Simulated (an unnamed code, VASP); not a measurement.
## K: VASP beside the unnamed code

```xyz
4
Lattice="4.7798 0.0000 0.0000 -2.3899 4.1395 0.0000 0.0000 0.0000 15.4478" Properties=species:S:1:pos:R:3 pbc="T T T"
K     0.0000    0.0000    0.0000
K     0.0000    0.0000    7.7239
K     0.0000    2.7596    3.8620
K     2.3899    1.3798   11.5859
```

Alike in both runs: functional r2SCAN; k mesh 12 × 12 × 4; occupations gaussian, width 0.1 eV; no spin polarisation.

The unnamed code relaxed the structure, and its values are those at the end. VASP's run is a single point on that final structure, the one shown.

```csv
,VASP,unnamed code
version,VASP 6.6.1,unnamed code
potentials or method,"VASP PAW PBE potentials, release 64 (K_sv)","scalar-relativistic, plane waves, PAW"
plane-wave cutoff (eV),520,500
valence electrons in the cell,36,36
```

|  | VASP | unnamed code | unnamed code less VASP |
| --- | --- | --- | --- |
| gap on the k mesh at the Fermi level (eV) | none | none | - |
| pressure (GPa) | 0.0 | 0.0 | +0.02 |

VASP's potentials were made for PBE, not for r2SCAN. A gap of «none» marks a metal or a gap that the smearing closes. The functional is the same, so the differences come from potentials, cutoffs and numerics.

Time and hardware:

- unnamed code: 209 s of wall time on 1 thread of an Intel Xeon Platinum 8259CL (Skylake/Cascade Lake), started by `dft run input.yaml --threads 1 --pin off --max-ram 2560MiB --backend cpu --events-out ev --progress --plain --runs-dir out`.

Each run was timed once on a host shared with other jobs, which can slow it. The unnamed code's time covers its whole relaxation, of 4 steps. The unnamed code was a development build.
